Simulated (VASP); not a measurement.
In2S:

```xyz
3
Lattice="4.4550 0.0000 0.0000 -2.2275 3.8582 0.0000 0.0000 0.0000 4.9645" Properties=species:S:1:pos:R:3 pbc="T T T"
In    0.0000    2.5721    2.4823
In    2.2275    1.2861    2.4823
S     0.0000    0.0000    0.0000
```

The cell was generated, and may not be a known phase.

- Program: VASP 6.6.1
- Task: relaxation of cell and atoms
- Functional: PBE
- Potentials or basis: VASP PAW PBE potentials, release 64 (In_d, S)
- Cutoff: 500 eV
- k mesh: 4 × 4 × 3
- Occupations: gaussian, width 0.15 eV
- Spin: no spin polarisation

At the start: pressure 5.1 GPa; volume 28.44 Å³/atom.

How do energy, volume and symmetry change on relaxing?

Over 10 steps the energy falls by 431.1 meV/atom and the volume is 26.42 Å³/atom (-7.1 %); space group P6/mmm (No. 191, to 0.1 Å) before and after.

The path:
```
step  energy change (eV)  largest force (eV/Å)  pressure (GPa)  volume (Å³)
   1              0.0000                0.0000            5.10        85.33
   2             -0.8932                0.0000           -3.25        95.87
   3             -0.9056                0.0000           -3.44        96.78
   4             -1.1498                0.0000           -2.25        88.54
   5             -1.2750                0.0000           -0.66        81.56
   6             -0.9921                0.0000            6.81        68.04
   7             -1.2902                0.0000            0.01        79.44
   8             -1.2921                0.0000            0.39        78.40
   9             -1.2919                0.0000            0.26        78.76
  10             -1.2934                0.0000           -0.14        79.25
```

Final structure:
```cif
data_structure
_symmetry_space_group_name_H-M 'P 1'
_symmetry_Int_Tables_number 1
_cell_length_a 4.9276
_cell_length_b 4.9276
_cell_length_c 3.7687
_cell_angle_alpha 90.000
_cell_angle_beta 90.000
_cell_angle_gamma 120.000
_cell_volume 79.25
loop_
_atom_site_label
_atom_site_type_symbol
_atom_site_fract_x
_atom_site_fract_y
_atom_site_fract_z
_atom_site_occupancy
In1 In 0.33333 0.66667 0.50000 1
In2 In 0.66667 0.33333 0.50000 1
S1 S 0.00000 0.00000 0.00000 1
```

Caveat: the k points lie up to 0.56 Å⁻¹ apart in the final cell, too coarse for converged energies and pressures of a metal; a cell axis changed by over 15 % at a fixed basis, so the end point is rough.

Run time: the PBE cell relaxation behind this (3 atoms in its input) took 68 s of wall time on one MPI rank of Intel Xeon 8481C. Command: `mpirun -np 1 vasp_std > vasp.out`. The host was shared with other jobs, which can slow a run.
